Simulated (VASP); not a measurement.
# BaSrAl4 (F-43m) in VASP: notebook, part 2 of 2

VASP 6.6.1.

## 4. Single point, PBE

This run uses another cell than the first one, of 24.74 Å³/atom.

Contents of INCAR:

```
SYSTEM = BaSrAl4
PREC = Accurate ; ENCUT = 520
EDIFF = 1E-7 ; ISMEAR = 0
SIGMA = 0.1 ; LREAL = .FALSE.
LASPH = .TRUE. ; NELM = 80
ALGO = Normal ; ISIF = 2
LWAVE = .FALSE. ; LCHARG = .TRUE.
GGA = PE ; LELF = .TRUE.
LVHAR = .TRUE. ; NBANDS = 25
```

Contents of KPOINTS:

```
regular mesh
0
G
  8 8 8
  0 0 0
```

Contents of POSCAR:

```
BaSrAl4
1.0
    0.0000000000      4.2025684700      4.2025684700
    4.2025684700      0.0000000000      4.2025684700
    4.2025684700      4.2025684700      0.0000000000
Ba Sr Al
1 1 4
Direct
    0.0000000000      0.0000000000      0.0000000000
    0.7500000000      0.7500000000      0.7500000000
    0.8750711865      0.3749762712      0.3749762712
    0.3749762712      0.3749762712      0.3749762712
    0.3749762712      0.8750711865      0.3749762712
    0.3749762712      0.3749762712      0.8750711865
```

Potentials or basis: VASP PAW PBE potentials, release 64 (Ba_sv, Sr_sv, Al).

The run is started by

```console
$ cat potpaw_PBE.64/Ba_sv/POTCAR potpaw_PBE.64/Sr_sv/POTCAR potpaw_PBE.64/Al/POTCAR > POTCAR
$ mpirun -np 1 vasp_std > vasp.out
```

OUTCAR:

```text
SYSTEM = BaSrAl4
   PREC = Accurate
   ENCUT = 520
   EDIFF = 1E-7
   ISMEAR = 0
   LREAL = .FALSE.
   LASPH = .TRUE.
   NELM = 80
   ISIF = 2
   GGA = PE

 ion  position               nearest neighbor table
   1  0.000  0.000  0.000-   3 3.48   5 3.48   3 3.48   6 3.48   5 3.48   6 3.48   4 3.48   4 3.48
                             4 3.48   3 3.48   5 3.48   6 3.48   2 3.64   2 3.64   2 3.64   2 3.64
   2  0.750  0.750  0.750-   3 3.48   5 3.48   6 3.48   4 3.48   4 3.48   4 3.48   3 3.48   6 3.48
                             5 3.48   3 3.48   5 3.48   6 3.48   1 3.64   1 3.64   1 3.64   1 3.64
   3  0.875  0.375  0.375-   4 2.97   5 2.97   6 2.97   5 2.97   6 2.97   4 2.97   1 3.48   1 3.48
                             1 3.48   2 3.48   2 3.48   2 3.48
   4  0.375  0.375  0.375-   3 2.97   5 2.97   6 2.97   3 2.97   5 2.97   6 2.97   1 3.48   1 3.48
                             1 3.48   2 3.48   2 3.48   2 3.48
   5  0.375  0.875  0.375-   3 2.97   4 2.97   6 2.97   3 2.97   6 2.97   4 2.97   1 3.48   1 3.48
                             1 3.48   2 3.48   2 3.48   2 3.48
   6  0.375  0.375  0.875-   3 2.97   4 2.97   5 2.97   5 2.97   3 2.97   4 2.97   1 3.48   1 3.48
                             1 3.48   2 3.48   2 3.48   2 3.48

  LATTYP: Found a face centered cubic cell.
 ALAT       =     8.4051369400

  Lattice vectors:

 A1 = (   0.0000000000,   4.2025684700,   4.2025684700)
 A2 = (   4.2025684700,   0.0000000000,   4.2025684700)
 A3 = (   4.2025684700,   4.2025684700,   0.0000000000)

Analysis of symmetry for initial positions (statically):
=====================================================================
 Subroutine PRICEL returns:
 Original cell was already a primitive cell.

 Routine SETGRP: Setting up the symmetry group for a
 face centered cubic supercell.

 Subroutine GETGRP returns: Found 24 space group operations
 (whereof 24 operations were pure point group operations)
 out of a pool of 48 trial point group operations.

The static configuration has the point symmetry T_d .

Analysis of symmetry for dynamics (positions and initial velocities):
=====================================================================
 Subroutine PRICEL returns:
 Original cell was already a primitive cell.

 Routine SETGRP: Setting up the symmetry group for a
 face centered cubic supercell.

 Subroutine GETGRP returns: Found 24 space group operations
 (whereof 24 operations were pure point group operations)
 out of a pool of 48 trial point group operations.

The dynamic configuration has the point symmetry T_d .

 Subroutine INISYM returns: Found 24 space group operations
 (whereof 24 operations are pure point group operations),
 and found     1 'primitive' translations

----------------------------------------------------------------------------------------

                                     Primitive cell

  volume of cell :     148.4480

  direct lattice vectors                    reciprocal lattice vectors
     0.000000000  4.202568470  4.202568470    -0.118974861  0.118974861  0.118974861
     4.202568470  0.000000000  4.202568470     0.118974861 -0.118974861  0.118974861
     4.202568470  4.202568470  0.000000000     0.118974861  0.118974861 -0.118974861

  length of vectors
     5.943329327  5.943329327  5.943329327     0.206070504  0.206070504  0.206070504

[... 48 lines left out ...]
  0.375000  0.000000  0.000000      8.000000
  0.500000  0.000000  0.000000      4.000000
  0.125000  0.125000  0.000000      6.000000
[... 16 lines left out ...]
  0.500000  0.250000  0.125000     48.000000
 -0.375000  0.250000  0.125000     24.000000
 [... further k-points ...]
   k-points           NKPTS =     29   k-points in BZ     NKDIM =     29   number of bands    NBANDS=     25
   number of dos      NEDOS =    301   number of ions     NIONS =      6
   total plane-waves  NPLWV = 110592
   dimension x,y,z NGX =    48 NGY =   48 NGZ =   48
   dimension x,y,z NGXF=    96 NGYF=   96 NGZF=   96
   ions per type =               1   1   4
   NGX,Y,Z   is equivalent  to a cutoff of  13.43, 13.43, 13.43 a.u.
   NGXF,Y,Z  is equivalent  to a cutoff of  26.85, 26.85, 26.85 a.u.
 SYSTEM =  BaSrAl4
   PREC   = accura    normal or accurate (medium, high low for compatibility)
   ISTART =      0    job   : 0-new  1-cont  2-samecut
   ICHARG =      2    charge: 1-file 2-atom 10-const
   ISPIN  =      1    spin polarized calculation?
   LNONCOLLINEAR =      F non collinear calculations
   LSORBIT =      F    spin-orbit coupling
   LASPH  =      T    aspherical Exc in radial PAW
   ENCUT  =  520.0 eV  38.22 Ry    6.18 a.u.  11.05 11.05 11.05*2*pi/ulx,y,z
   NELM   =     80;   NELMIN=  2; NELMDL= -5     # of ELM steps
   EDIFF  = 0.1E-06   stopping-criterion for ELM
   LREAL  =      F    real-space projection
   EDIFFG = 0.1E-05   stopping-criterion for IOM
   NSW    =      0    number of steps for IOM
   IBRION =     -1    ionic relax: 0-MD 1-quasi-New 2-CG
   NFREE  =      0    steps in history (QN), initial steepest desc. (CG)
   ISIF   =      2    stress and relaxation
   ISYM   =      2    0-nonsym 1-usesym 2-fastsym
   POTIM  = 0.5000    time-step for ionic-motion
   TEBEG  =    0.0;   TEEND  =   0.0 temperature during run
   PSTRESS=    0.0 pullay stress
   NELECT =      32.0000    total number of electrons
   NUPDOWN=      -1.0000    fix difference up-down
   EMIN   =  10.00;   EMAX   =-10.00  energy-range for DOS
   EFERMI =   0.00;   METHOD = LEGACY
   ISMEAR =     0;   SIGMA  =   0.10  broadening in eV -4-tet -1-fermi 0-gaus
   EFERMI_NEDOS =   21; number of points for ismear=-14 and -15
   IALGO  =     38    algorithm
   IMIX   =      4    mixing-type and parameters
     AMIX     =   0.40;   BMIX     =  1.00
     AMIX_MAG =   1.60;   BMIX_MAG =  1.00
  volume/ion in A,a.u.               =      24.74       166.96
  Fermi-wavevector in a.u.,A,eV,Ry     =   0.981597  1.854950 13.109666  0.963533
  Thomas-Fermi vector in A             =   2.112616
   LORBIT       =      0    0 simple, 1 ext, 2 COOP (PROOUT), +10 PAW based schemes
   GGA     = PE    functional components
   LHFCALC =     F    Hartree Fock is set to
   AEXX    =    0.0000 exact exchange contribution
   IVDW    =     0    specifies the selected vdW correction
   LEPSILON=     F    determine dielectric tensor
   LRPA    =     F    only Hartree local field effects (RPA)
 non-spin polarized calculation
 Gauss-broadening in eV      SIGMA  =   0.10
  energy-cutoff  :      520.00
  volume of cell :      148.45
 maximum number of plane-waves:      4031
 NGX is ok and might be reduce to    48

 number of electron      32.0000000 magnetization

 Free energy of the ion-electron system (eV)
  ---------------------------------------------------
  ext. energy  EPLUGINS =         0.00000000
  ---------------------------------------------------
  free energy    TOTEN  =       -19.81755981 eV

  energy without entropy =      -19.80389138  energy(sigma->0) =      -19.81072559

 E-fermi :   4.7599     XC(G=0):  -9.4030

 val. band max:        4.7310798164   @ k =   0.3750   0.2500   0.1250
 cond. band min:       4.7752704137   @ k =  -0.3750   0.5000   0.1250
 fundamental gap:      0.0441905973
 Fermi energy:         4.7599319428

 k-point     1 :       0.0000    0.0000    0.0000
  band No.  band energies     occupation
      1     -30.6297      2.00000
      2     -22.8021      2.00000
      3     -12.7312      2.00000
      4     -12.7312      2.00000
      5     -12.7312      2.00000
      6      -8.2101      2.00000
[... 661 lines left out ...]
     24       9.0248      0.00000
     25       9.0819      0.00000

 [... further k-points ...]

------------------------ aborting loop because EDIFF is reached ----------------------------------------

  FORCE on cell =-STRESS in cart. coord.  units (eV):
  Direction    XX          YY          ZZ          XY          YZ          ZX
  --------------------------------------------------------------------------------------
  -------------------------------------------------------------------------------------
  Total        0.2318420      0.2318420      0.2318420      0.0000000      0.0000000      0.0000000
  in kB        2.5022361      2.5022361      2.5022361      0.0000000      0.0000000      0.0000000
  external PRESSURE =       2.5022361 kB  Pullay stress =       0.0000000 kB

 VOLUME and BASIS-vectors are now :
 -----------------------------------------------------------------------------
  energy-cutoff  :      520.00
  volume of cell :      148.45
      direct lattice vectors                 reciprocal lattice vectors
     0.000000000  4.202568470  4.202568470    -0.118974861  0.118974861  0.118974861
     4.202568470  0.000000000  4.202568470     0.118974861 -0.118974861  0.118974861
     4.202568470  4.202568470  0.000000000     0.118974861  0.118974861 -0.118974861

 POSITION                                       TOTAL-FORCE (eV/Angst)
 -----------------------------------------------------------------------------------
      0.00000      0.00000      0.00000        -0.000000     -0.000000     -0.000000
      6.30385      6.30385      6.30385        -0.000000     -0.000000     -0.000000
      3.15173      5.25341      5.25341         0.003135     -0.003135     -0.003135
      3.15173      3.15173      3.15173         0.003135      0.003135      0.003135
      5.25341      3.15173      5.25341        -0.003135      0.003135     -0.003135
      5.25341      5.25341      3.15173        -0.003135     -0.003135      0.003135
 -----------------------------------------------------------------------------------
    total drift:                                0.000000      0.000000     -0.000000

  FREE ENERGIE OF THE ION-ELECTRON SYSTEM (eV)
  ---------------------------------------------------
  free  energy   TOTEN  =       -19.8175598082 eV

  energy  without entropy=      -19.8038913801  energy(sigma->0) =      -19.81072559
```

Wall time 2.7 min (1 thread of Intel Xeon Platinum 8259CL at 2.50GHz (Skylake/Cascade Lake), shared host); peak memory 0.38 GiB.

Results:

| Item | Value |
| --- | --- |
| Free energy | -19.8176 eV |
| Pressure | 0.3 GPa |
| Largest force | 0.005 eV/Å |
| Band gap on the k mesh | zero (bands 16 and 17 overlap by 2.15 eV) |

Forces on the atoms (eV/Å):
```
Ba   0.000  0.000  0.000
Sr   0.000  0.000  0.000
Al   0.003 -0.003 -0.003
Al   0.003  0.003  0.003
Al  -0.003  0.003 -0.003
Al  -0.003 -0.003  0.003
```

Caveat: spin-orbit coupling is left out, which moves the levels of the heavy elements.

The gap in the log of VASP goes by the Fermi energy; the results here count the filled bands.